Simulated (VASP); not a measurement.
## MoS2: single point with PBEsol

System: MoS2, a slab with vacuum.

```xyz
12
Lattice="6.2874 0.0000 0.0000 -3.1437 5.4451 0.0000 0.0000 0.0000 24.6200" Properties=species:S:1:pos:R:3 pbc="T T T"
S     1.5719    0.9075    7.5540
S     0.0006    3.6290    7.5541
S     4.7156    0.9054    7.5540
S     3.1456    3.6290    7.5540
S     1.5710    0.9085   10.6683
S     0.0006    3.6290   10.6706
S     4.7152    0.9042   10.6683
S     3.1468    3.6293   10.6683
Mo   -0.0008    1.8142    9.1114
Mo   -1.5703    4.5376    9.1114
Mo    3.1443    1.8140    9.1114
Mo    1.5730    4.5352    9.1114
```

```
Program                : VASP 6.6.1
Task                   : single point
Functional             : PBEsol
Potentials or basis    : VASP PAW PBE potentials, release 64 (S, Mo_sv)
Cutoff                 : 400 eV
k mesh                 : 6 × 6 × 1
Occupations            : gaussian, width 0.04 eV
Spin                   : no spin polarisation
Dipole correction      : yes
Further INCAR settings : ALGO = Normal; EDIFF = 1e-06; NBANDS = 64; NELMDL = -8
```

The largest force is 0.021 eV/Å. The band gap on the k mesh is 1.80 eV.

Forces in eV/Å, atoms in the order of the input:
```
S    0.000 -0.001 -0.001
S    0.000  0.000 -0.002
S    0.001  0.001 -0.001
S   -0.001  0.000 -0.001
S    0.010 -0.011  0.008
S    0.000  0.000 -0.021
S    0.004  0.014  0.008
S   -0.015 -0.003  0.008
Mo   0.007  0.000  0.002
Mo  -0.003 -0.006  0.002
Mo   0.000  0.000 -0.004
Mo  -0.004  0.006  0.002
```

Levels at points of the mesh, in eV from the valence-band top:
| k point | band 48 | band 49 | band 50 | band 51 | band 52 | band 53 | band 54 | band 55 | band 56 | band 57 |
| --- | --- | --- | --- | --- | --- | --- | --- | --- | --- | --- |
| (0.00, 0.00, 0.00) | -0.89 | -0.65 | -0.65 | -0.65 | -0.07 | 2.40 | 2.40 | 2.40 | 2.89 | 2.89 |
| (0.50, 0.00, 0.00) | -1.33 | -0.77 | -0.77 | -0.52 | -0.52 | 2.21 | 2.22 | 2.27 | 2.27 | 2.48 |

Wall time 18 min on 1 thread of Intel Xeon 8259CL, on a shared host, peak memory 0.72 GiB.

Caveat: the PAW data sets were made with another functional, which shifts forces and pressure a little.
